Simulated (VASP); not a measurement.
Set up this calculation in VASP 6.6.1, as the native input.

| Item | Value |
| --- | --- |
| Task | relaxation of cell and atoms |
| Functional | r2SCAN |
| Potentials or basis | VASP PAW PBE potentials, release 64 (Ge_d, O, S) |
| Cutoff | 770 eV |
| k mesh | 12 × 12 × 1 |
| Occupations | fermi-dirac, width 0.02 eV |
| Spin | no spin polarisation |
| Dipole correction | yes |
| Further INCAR settings | ALGO = Normal; EDIFF = 1e-07; IBRION = 2; EDIFFG = -0.005; NSW = 80; ISIF = 3 |

The system is GeSO, a slab with vacuum.

```
Ge O S
1.0
     3.11872    0.00000    0.00000
    -1.55936    2.70089    0.00000
     0.00000    0.00000   29.01432
Ge O S
1 1 1
Direct
  0.33333 0.66667 0.31676
  0.66667 0.33333 0.35292
  0.66667 0.33333 0.26089
```

These files were run (other wordings do the same):

POSCAR

```
GeSO
1.0
    3.1187156318      0.0000000000      0.0000000000
   -1.5593578159      2.7008869643      0.0000000000
    0.0000000000      0.0000000000     29.0143240024
Ge O S
1 1 1
Direct
    0.3333333333      0.6666666667      0.3167606862
    0.6666666667      0.3333333333      0.3529237531
    0.6666666667      0.3333333333      0.2608904036
```

INCAR.step1

```
SYSTEM = GeSO
PREC = Accurate ; ENCUT = 770
ISMEAR = -1 ; SIGMA = 0.02
LREAL = .False. ; LASPH = .True.
NELM = 120 ; LDIPOL = .True.
IDIPOL = 3 ; DIPOL = 0.5 0.5 0.310
GGA = PE ; ALGO = Normal
EDIFF = 1E-5 ; LWAVE = .True.
LCHARG = .False. ; GGA_COMPAT = .False.
IBRION = 2 ; ISIF = 3
EDIFFG = -0.005 ; NELMIN = 4
NSW = 100 ; NELMDL = -8
LATTICE_CONSTRAINTS = .TRUE. .TRUE. .FALSE.
```

INCAR.step2

```
SYSTEM = GeSO
PREC = Accurate ; ENCUT = 770
EDIFF = 1E-7 ; ISMEAR = -1
SIGMA = 0.02 ; LREAL = .False.
LASPH = .True. ; NELM = 120
ALGO = Normal ; ISIF = 3
LWAVE = .False. ; LCHARG = .False.
LDIPOL = .True. ; IDIPOL = 3
DIPOL = 0.5 0.5 0.310 ; METAGGA = R2SCAN
LMIXTAU = .True. ; IBRION = 2
NSW = 80 ; EDIFFG = -0.005
ISTART = 1 ; GGA_COMPAT = .False.
NELMIN = 4 ; LATTICE_CONSTRAINTS = .TRUE. .TRUE. .FALSE.
```

KPOINTS

```
Automatic mesh
0
Gamma
  12 12 1
  0 0 0
```

Potentials or basis: VASP PAW PBE potentials, release 64 (Ge_d, O, S).

Run with:

```console
$ cat potpaw_PBE.64/Ge_d/POTCAR potpaw_PBE.64/O/POTCAR potpaw_PBE.64/S/POTCAR > POTCAR
$ cp INCAR.step1 INCAR
$ mpirun -np 1 vasp_std > vasp.out
$ cp INCAR.step2 INCAR
$ mpirun -np 1 vasp_std > vasp.out
```

Results of the run:

| Quantity | Value |
| --- | --- |
| Relaxed cell | a = 3.090 Å, b = 3.090 Å, c = 29.014 Å, α = 90.00°, β = 90.00°, γ = 120.00° |
| Space group after relaxing (to 0.1 Å) | P3m1 (No. 156) |
| Energy gained by relaxing | 8.3 meV/atom |
| Ionic steps | 10 |
| Band gap on the k mesh | zero (bands 13 and 14 overlap by 0.02 eV) |

Caveat: the relaxation moved the vacuum too, so the length across it says nothing of the material.

It took 78 min on 1 thread of Intel(R) Xeon(R) 6975P-C (Granite Rapids), on a shared host, peak memory 0.75 GiB.
